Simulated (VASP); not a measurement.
# AlP in VASP: single point with PBE+D3(BJ)

Aim: the single point of AlP with PBE+D3(BJ).

All numbers are computed with VASP 6.6.1; they aren't measurements. Logs are shortened: lines on timing, memory, paths and dates and some standing lists are left out, and cuts for length are marked.

## (1) The cell of the first run

The cell holds a slab with vacuum, 4 atoms: a = 3.926 Å, b = 3.926 Å, c = 17.518 Å, α = 90.00°, β = 90.00°, γ = 120.00°.

## (2) Single point, PBE+D3(BJ) (layers slid over each other)

INCAR

```
SYSTEM = AlP
PREC     = Accurate       ! precision mode
ENCUT    = 400            ! plane-wave cutoff, eV
EDIFF    = 1E-6           ! SCF threshold, eV
ISMEAR   = 0              ! smearing method
SIGMA    = 0.05           ! smearing width, eV
LREAL    = .FALSE.        ! projectors in reciprocal space
LASPH    = .TRUE.         ! aspherical terms in the spheres
NELM     = 120            ! most SCF steps
ALGO     = Normal         ! electronic algorithm
ISIF     = 2              ! what is computed and relaxed
LWAVE    = .FALSE.        ! write WAVECAR
LCHARG   = .FALSE.        ! write CHGCAR
LDIPOL   = .TRUE.       
IDIPOL   = 3            
DIPOL    = 0.5 0.5 0.367
GGA      = PE             ! functional
IVDW     = 12             ! dispersion correction
NBANDS   = 16             ! bands
GGA_COMPAT= .FALSE.      
NELMDL   = -8
```

KPOINTS

```
Automatic mesh
0
G
  9 9 1
  0 0 0
```

POSCAR

```
AlP
1.0
    3.9263056458      0.0000000000      0.0000000000
   -1.9631528229      3.4002804323      0.0000000000
    0.0000000000      0.0000000000     17.5175017991
Al P
2 2
Direct
    0.3333333333      0.6666666667      0.2573854966
    0.3333333333      1.1666666667      0.4776652456
    0.6666666667      0.3333333333      0.2568859448
    0.6666666667      0.8333333333      0.4771656938
```

Potentials or basis: VASP PAW PBE potentials, release 64 (Al, P).

On the command line:

```sh
> cat potpaw_PBE.64/Al/POTCAR potpaw_PBE.64/P/POTCAR > POTCAR
> mpirun -np 1 vasp_std > vasp.out
```

OUTCAR:

```text
SYSTEM = AlP
   PREC = Accurate
   ENCUT = 400
   EDIFF = 1E-6
   ISMEAR = 0
   LREAL = .FALSE.
   LASPH = .TRUE.
   NELM = 120
   ISIF = 2
   GGA = PE
   IVDW = 12
   NELMDL = -8
 IVDW          = 12

 ion  position               nearest neighbor table
   1  0.333  0.667  0.257-   3 2.27   3 2.27   3 2.27
   2  0.333  0.167  0.478-   4 2.27   4 2.27   4 2.27
   3  0.667  0.333  0.257-   1 2.27   1 2.27   1 2.27
   4  0.667  0.833  0.477-   2 2.27   2 2.27   2 2.27

  LATTYP: Found a hexagonal cell.
 ALAT       =     3.9263056458
 C/A-ratio  =     4.4615736469

  Lattice vectors:

 A1 = (   3.9263056458,   0.0000000000,   0.0000000000)
 A2 = (  -1.9631528229,   3.4002804323,   0.0000000000)
 A3 = (   0.0000000000,   0.0000000000,  17.5175017991)

Analysis of symmetry for initial positions (statically):
=====================================================================
 Subroutine PRICEL returns:
 Original cell was already a primitive cell.

 Routine SETGRP: Setting up the symmetry group for a
 hexagonal supercell.

 Subroutine GETGRP returns: Found  2 space group operations
 (whereof  2 operations were pure point group operations)
 out of a pool of 24 trial point group operations.

The static configuration has the point symmetry C_1h.

Analysis of symmetry for dynamics (positions and initial velocities):
=====================================================================
 Subroutine PRICEL returns:
 Original cell was already a primitive cell.

 Routine SETGRP: Setting up the symmetry group for a
 hexagonal supercell.

 Subroutine GETGRP returns: Found  2 space group operations
 (whereof  2 operations were pure point group operations)
 out of a pool of 24 trial point group operations.

The dynamic configuration has the point symmetry C_1h.

 Subroutine INISYM returns: Found  2 space group operations
 (whereof  2 operations are pure point group operations),
 and found     1 'primitive' translations

----------------------------------------------------------------------------------------

                                     Primitive cell

  volume of cell :     233.8681

  direct lattice vectors                    reciprocal lattice vectors
     3.926305646  0.000000000  0.000000000     0.254692347  0.147046695  0.000000000
    -1.963152823  3.400280432  0.000000000     0.000000000  0.294093390  0.000000000
     0.000000000  0.000000000 17.517501799     0.000000000  0.000000000  0.057085766

  length of vectors
     3.926305646  3.926305646 17.517501799     0.294093390  0.294093390  0.057085766

  position of ions in fractional coordinates (direct lattice)
     0.333333333  0.666666667  0.257385497
     0.333333333  0.166666667  0.477665246
     0.666666667  0.333333333  0.256885945
     0.666666667  0.833333333  0.477165694

  ion indices of the primitive-cell ions
   primitive index   ion index
                 1           1
                 2           2
                 3           3
                 4           4

----------------------------------------------------------------------------------------

 KPOINTS: Automatic mesh

Automatic generation of k-mesh.
 Grid dimensions read from file:
 generate k-points for:    9    9    1

 Generating k-lattice:

  Cartesian coordinates                     Fractional coordinates (reciprocal lattice)
     0.028299150  0.016338522  0.000000000     0.111111111  0.000000000  0.000000000
     0.000000000  0.032677043  0.000000000     0.000000000  0.111111111  0.000000000
     0.000000000  0.000000000  0.057085766     0.000000000  0.000000000  1.000000000

  Length of vectors
     0.032677043  0.032677043  0.057085766

  Shift w.r.t. Gamma in fractional coordinates (k-lattice)
     0.000000000  0.000000000  0.000000000

 Subroutine IBZKPT returns following result:
 ===========================================

 Found     25 irreducible k-points:

 Following reciprocal coordinates:
            Coordinates               Weight
  0.000000  0.000000  0.000000      1.000000
  0.111111 -0.000000  0.000000      2.000000
  0.000000  0.111111  0.000000      4.000000
  0.222222 -0.000000  0.000000      2.000000
  0.000000  0.222222  0.000000      4.000000
  0.333333 -0.000000  0.000000      2.000000
[... 16 lines left out ...]
 -0.222222 -0.444444  0.000000      4.000000
  0.444444  0.333333  0.000000      4.000000
   k-points           NKPTS =     25   k-points in BZ     NKDIM =     25   number of bands    NBANDS=     16
   number of dos      NEDOS =    301   number of ions     NIONS =      4
   total plane-waves  NPLWV =  94080
   dimension x,y,z NGX =    28 NGY =   28 NGZ =  120
   dimension x,y,z NGXF=    56 NGYF=   56 NGZF=  240
   ions per type =               2   2
   NGX,Y,Z   is equivalent  to a cutoff of  11.86, 11.86, 11.39 a.u.
   NGXF,Y,Z  is equivalent  to a cutoff of  23.71, 23.71, 22.78 a.u.
 SYSTEM =  AlP
   PREC   = accura    normal or accurate (medium, high low for compatibility)
   ISTART =      0    job   : 0-new  1-cont  2-samecut
   ICHARG =      2    charge: 1-file 2-atom 10-const
   ISPIN  =      1    spin polarized calculation?
   LNONCOLLINEAR =      F non collinear calculations
   LSORBIT =      F    spin-orbit coupling
   LASPH  =      T    aspherical Exc in radial PAW
   ENCUT  =  400.0 eV  29.40 Ry    5.42 a.u.   6.40  6.40 28.57*2*pi/ulx,y,z
   NELM   =    120;   NELMIN=  2; NELMDL= -8     # of ELM steps
   EDIFF  = 0.1E-05   stopping-criterion for ELM
   LREAL  =      F    real-space projection
   EDIFFG = 0.1E-04   stopping-criterion for IOM
   NSW    =      0    number of steps for IOM
   IBRION =     -1    ionic relax: 0-MD 1-quasi-New 2-CG
   NFREE  =      0    steps in history (QN), initial steepest desc. (CG)
   ISIF   =      2    stress and relaxation
   ISYM   =      2    0-nonsym 1-usesym 2-fastsym
   POTIM  = 0.5000    time-step for ionic-motion
   TEBEG  =    0.0;   TEEND  =   0.0 temperature during run
   PSTRESS=    0.0 pullay stress
   NELECT =      16.0000    total number of electrons
   NUPDOWN=      -1.0000    fix difference up-down
   EMIN   =  10.00;   EMAX   =-10.00  energy-range for DOS
   EFERMI =   0.00;   METHOD = LEGACY
   ISMEAR =     0;   SIGMA  =   0.05  broadening in eV -4-tet -1-fermi 0-gaus
   EFERMI_NEDOS =   21; number of points for ismear=-14 and -15
   IALGO  =     38    algorithm
   IMIX   =      4    mixing-type and parameters
     AMIX     =   0.40;   BMIX     =  1.00
     AMIX_MAG =   1.60;   BMIX_MAG =  1.00
  volume/ion in A,a.u.               =      58.47       394.55
  Fermi-wavevector in a.u.,A,eV,Ry     =   0.669563  1.265290  6.099682  0.448314
  Thomas-Fermi vector in A             =   1.744815
   LORBIT       =      0    0 simple, 1 ext, 2 COOP (PROOUT), +10 PAW based schemes
   GGA     = PE    functional components
   LHFCALC =     F    Hartree Fock is set to
   AEXX    =    0.0000 exact exchange contribution
   IVDW    =    12    specifies the selected vdW correction
   LEPSILON=     F    determine dielectric tensor
   LRPA    =     F    only Hartree local field effects (RPA)
 non-spin polarized calculation
 Gauss-broadening in eV      SIGMA  =   0.05
  energy-cutoff  :      400.00
  volume of cell :      233.87
 maximum number of plane-waves:      4281
 NGX is ok and might be reduce to    28
   NGX = 13   NGY = 13   NGZ = 57

 number of electron      16.0000000 magnetization

 dipolmoment           0.000000      0.000000     -0.003595 electrons x Angstroem

 Free energy of the ion-electron system (eV)
  ---------------------------------------------------
  ext. energy  EPLUGINS =         0.00000000
  ---------------------------------------------------
  free energy    TOTEN  =       -18.70556158 eV

  energy without entropy =      -18.70556158  energy(sigma->0) =      -18.70556158

 E-fermi :  -1.4547     XC(G=0):  -4.1482

 val. band max:       -1.6793135542   @ k =   0.4444   0.1111   0.0000
 cond. band min:       0.1416092685   @ k =   0.4444   0.1111   0.0000
 fundamental gap:      1.8209228227
 Fermi energy:        -1.4547033373

 k-point     1 :       0.0000    0.0000    0.0000
  band No.  band energies     occupation
      1     -12.5996      2.00000
      2     -12.3990      2.00000
      3      -4.4378      2.00000
      4      -3.1311      2.00000
      5      -2.8697      2.00000
      6      -2.8444      2.00000
[... 8 lines left out ...]
     15       2.8107      0.00000
     16       3.0416      0.00000

 k-point     2 :       0.1111   -0.0000    0.0000
  band No.  band energies     occupation
      1     -12.4873      2.00000
      2     -12.2896      2.00000
      3      -4.3206      2.00000
      4      -3.6278      2.00000
      5      -3.5538      2.00000
      6      -3.0288      2.00000
[... 8 lines left out ...]
     15       3.2054      0.00000
     16       3.2372      0.00000

 k-point     3 :       0.0000    0.1111    0.0000
  band No.  band energies     occupation
      1     -12.4868      2.00000
      2     -12.2904      2.00000
      3      -4.3188      2.00000
      4      -3.6450      2.00000
      5      -3.5272      2.00000
      6      -3.0067      2.00000
[... 8 lines left out ...]
     15       3.1487      0.00000
     16       3.2064      0.00000

 k-point     4 :       0.2222   -0.0000    0.0000
  band No.  band energies     occupation
      1     -12.1685      2.00000
      2     -11.9797      2.00000
      3      -5.0589      2.00000
      4      -4.8868      2.00000
      5      -3.9226      2.00000
      6      -3.3708      2.00000
[... 8 lines left out ...]
     15       4.0879      0.00000
     16       4.1539      0.00000

 k-point     5 :       0.0000    0.2222    0.0000
  band No.  band energies     occupation
      1     -12.1655      2.00000
      2     -11.9840      2.00000
      3      -5.0152      2.00000
      4      -4.9248      2.00000
      5      -3.9029      2.00000
      6      -3.3232      2.00000
[... 8 lines left out ...]
     15       3.9883      0.00000
     16       4.1868      0.00000

 k-point     6 :       0.3333   -0.0000    0.0000
  band No.  band energies     occupation
      1     -11.7148      2.00000
      2     -11.5423      2.00000
      3      -6.3476      2.00000
      4      -6.1323      2.00000
      5      -3.6897      2.00000
      6      -3.5465      2.00000
[... 8 lines left out ...]
     15       5.0121      0.00000
     16       5.7427      0.00000
[... 267 lines left out ...]
 k-point    21 :      -0.2222    0.4444    0.0000
  band No.  band energies     occupation
      1     -11.4610      2.00000
      2     -11.3450      2.00000
      3      -6.4681      2.00000
      4      -6.3681      2.00000
      5      -4.6356      2.00000
      6      -4.4981      2.00000
[... 8 lines left out ...]
     15       4.0437      0.00000
     16       4.4199      0.00000

 k-point    22 :       0.3333    0.2222    0.0000
  band No.  band energies     occupation
      1     -11.1427      2.00000
      2     -11.0242      2.00000
      3      -7.0178      2.00000
      4      -6.8346      2.00000
      5      -5.0334      2.00000
      6      -4.9573      2.00000
[... 8 lines left out ...]
     15       4.5152      0.00000
     16       5.1616      0.00000

 k-point    23 :      -0.2222   -0.4444    0.0000
  band No.  band energies     occupation
      1     -11.1062      2.00000
      2     -11.0657      2.00000
      3      -6.9509      2.00000
      4      -6.8831      2.00000
      5      -5.0699      2.00000
      6      -4.9354      2.00000
[... 8 lines left out ...]
     15       4.8407      0.00000
     16       4.8967      0.00000

 k-point    24 :       0.4444    0.3333    0.0000
  band No.  band energies     occupation
      1     -11.1236      2.00000
      2     -11.0465      2.00000
      3      -6.9466      2.00000
      4      -6.8976      2.00000
      5      -5.0393      2.00000
      6      -4.9564      2.00000
[... 8 lines left out ...]
     15       4.5611      0.00000
     16       4.8555      0.00000

 [... further k-points ...]

------------------------ aborting loop because EDIFF is reached ----------------------------------------

 vacuum level on the upper side and lower side of the slab       (xc-potential included)        -0.142        -0.096

 Edisp (eV)   -0.70549

 E8    (eV) :    -0.3013

  FORCE on cell =-STRESS in cart. coord.  units (eV):
  Direction    XX          YY          ZZ          XY          YZ          ZX
  --------------------------------------------------------------------------------------
  -------------------------------------------------------------------------------------
  Total      -0.19154     0.06262    -0.62991    -0.22011    -0.00148    -0.00256
  in kB      -1.31222     0.42898    -4.31540    -1.50792    -0.01013    -0.01755
  external pressure =       -1.73 kB  Pullay stress =        0.00 kB

 VOLUME and BASIS-vectors are now :
 -----------------------------------------------------------------------------
  energy-cutoff  :      400.00
  volume of cell :      233.87
      direct lattice vectors                 reciprocal lattice vectors
     3.926305646  0.000000000  0.000000000     0.254692347  0.147046695  0.000000000
    -1.963152823  3.400280432  0.000000000     0.000000000  0.294093390  0.000000000
     0.000000000  0.000000000 17.517501799     0.000000000  0.000000000  0.057085766

 POSITION                                       TOTAL-FORCE (eV/Angst)
 -----------------------------------------------------------------------------------
     -0.00000      2.26685      4.50875         0.048710      0.028123      0.154457
      0.98158      0.56671      8.36750         0.048470      0.027984     -0.154206
      1.96315      1.13343      4.50000        -0.047827     -0.027613      0.003628
      0.98158      2.83357      8.35875        -0.049353     -0.028494     -0.003879
 -----------------------------------------------------------------------------------
    total drift:                                0.000103      0.000060     -0.000113

  FREE ENERGIE OF THE ION-ELECTRON SYSTEM (eV)
  ---------------------------------------------------
  free  energy   TOTEN  =       -19.4110550047 eV

  energy  without entropy=      -19.4110550047  energy(sigma->0) =      -19.41105500

 vacuum level on the upper side and lower side of the slab         3.370         3.419
```

It took 89 s on 1 thread of Intel Xeon Platinum 8124M at 3.00GHz (Skylake/Cascade Lake), shared host; peak memory 0.31 GiB.

Results:

| Item | Value |
| --- | --- |
| Free energy | -19.4111 eV |
| Largest force | 0.164 eV/Å |
| Band gap on the k mesh | 1.82 eV |
| Dispersion energy per atom | -0.176 eV |

Forces in eV/Å, atoms in the order of the input:
```
Al   0.049  0.028  0.154
Al   0.048  0.028 -0.154
P   -0.048 -0.028  0.004
P   -0.049 -0.028 -0.004
```

Caveat: the cell differs from its parent crystal (layers slid over each other).
